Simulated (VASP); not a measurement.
Input of a VASP 6.6.1 run:

File INCAR:

```
SYSTEM = Ho4S
PREC = Accurate
ENCUT = 500
EDIFF = 1E-7
ISMEAR = 0
SIGMA = 0.2
LREAL = .FALSE.
LASPH = .TRUE.
NELM = 200
ALGO = Normal
ISIF = 3
LWAVE = .FALSE.
LCHARG = .FALSE.
GGA = PE
IBRION = 2
NSW = 36
EDIFFG = -0.08
GGA_COMPAT = .FALSE.
NELMIN = 4
LMAXMIX = 6
```

KPOINTS

```
Automatic mesh
0
G
  3 3 3
  0 0 0
```

The input POSCAR:

```
Ho4S
1.0
    5.2914381700      0.0000000000      0.0000000000
    0.0000000000      5.2914381700      0.0000000000
    0.0000000000      0.0000000000      5.2914381700
Ho S
4 1
Direct
    0.0000000000      0.5000000000      0.5000000000
    0.5000000000      0.0000000000      0.5000000000
    0.5000000000      0.5000000000      0.0000000000
    0.5000000000      0.5000000000      0.5000000000
    0.0000000000      0.0000000000      0.0000000000
```

Potentials or basis: VASP PAW PBE potentials, release 64 (Ho_3, S), 4f in core.

Run with:

```bash
$ cat potpaw_PBE.64/Ho_3/POTCAR potpaw_PBE.64/S/POTCAR > POTCAR
$ mpirun -np 1 vasp_std > vasp.out
```

Question: Predict the relaxed cell.

Answer: a = 5.493 Å, b = 5.493 Å, c = 5.493 Å, α = 90.00°, β = 90.00°, γ = 90.00°.

Question: Estimate the space group after relaxing (to 0.1 Å).

Answer: Pm-3m (No. 221).

Question: What does it give for the relaxed volume?

Answer: 33.15 Å³/atom.

Question: Predict the band gap on the k mesh.

Answer: Zero (bands 21 and 22 overlap by 1.52 eV).

Step by step:
```
step  energy change (eV)  largest force (eV/Å)  pressure (GPa)  volume (Å³)
   1              0.0000                0.0000            4.28       148.16
   2             -0.2343                0.0000            0.31       165.77
```

Caveat: the k points lie up to 0.38 Å⁻¹ apart in the final cell, too coarse for converged energies and pressures of a metal; the highest band is partly filled, so the run has too few bands; spin-orbit coupling is left out, which moves the levels of the heavy elements; the 4f electrons are frozen in the core, so they carry no moment and show no levels; the run has no spin polarisation. Spin polarisation is off, so any magnetic state and its effect on volume and gap are missing.

Cost: the PBE cell relaxation behind this (5 atoms in its input) needed 59 s of wall time on one MPI rank of Intel Xeon Platinum 8175M (Skylake/Cascade Lake). The host was shared with other jobs, which can slow a run.
